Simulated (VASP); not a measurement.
Input of a VASP 6.6.1 run:

INCAR

```
PREC = Accurate
ENCUT = 600
EDIFF = 1E-6
ISMEAR = 0
SIGMA = 0.1
LREAL = False
LASPH = True
NELM = 100
ALGO = Normal
ISIF = 3
LWAVE = False
LCHARG = False
GGA = PE
IBRION = 2
NSW = 90
EDIFFG = -0.04
```

The input KPOINTS:

```
regular mesh
0
Gamma
  6 6 6
```

The input POSCAR:

```
In2O3
1.0
    2.7581043200      1.5923923300      4.8636865600
   -2.7581043200      1.5923923300      4.8636865600
    0.0000000000     -3.1847846500      4.8636865600
In O
4 6
Direct
    0.6428840200      0.6428840200      0.6428840200
    0.8571159800      0.8571159800      0.8571159800
    0.3571160100      0.3571160100      0.3571160100
    0.1428840000      0.1428840000      0.1428840000
    0.0464953000      0.7500000000      0.4535047100
    0.7500000000      0.4535047100      0.0464953000
    0.4535047100      0.0464953000      0.7500000000
    0.9535046800      0.2500000000      0.5464953200
    0.5464953200      0.9535046800      0.2500000000
    0.2500000000      0.5464953200      0.9535046800
```

Potentials or basis: VASP PAW PBE potentials, release 64 (In_d, O).

Launch:

```bash
$ cat potpaw_PBE.64/In_d/POTCAR potpaw_PBE.64/O/POTCAR > POTCAR
$ mpirun -np 1 vasp_std > vasp.out
```

**Question.** What does it give for the space group after relaxing (to 0.1 Å)?

**Answer.** R-3c (No. 167).

**Question.** What does it give for the band gap on the k mesh?

**Answer.** 0.95 eV (least direct gap 1.03 eV).

**Question.** Estimate the relaxed cell.

**Answer.** a = 5.877 Å, b = 5.877 Å, c = 5.878 Å, α = 56.71°, β = 56.71°, γ = 56.71°.

**Question.** What does it give for the relaxed volume?

**Answer.** 13.27 Å³/atom.

Forces on the atoms (eV/Å):
```
In   0.000  0.000  0.004
In   0.000  0.000 -0.004
In   0.000  0.000 -0.004
In   0.000  0.000  0.004
O   -0.002 -0.004  0.000
O   -0.002  0.004  0.000
O    0.004  0.000  0.000
O    0.002  0.004  0.000
O   -0.004  0.000  0.000
O    0.002 -0.004  0.000
```

Caveat: spin-orbit coupling is left out, which moves the levels of the heavy elements. A k mesh can miss the band edges.

The PBE cell relaxation behind this (10 atoms in its input) needed 11 min (wall time) on one MPI rank of AMD EPYC 9R45 (Zen 5). The host was shared, so the time is rough.
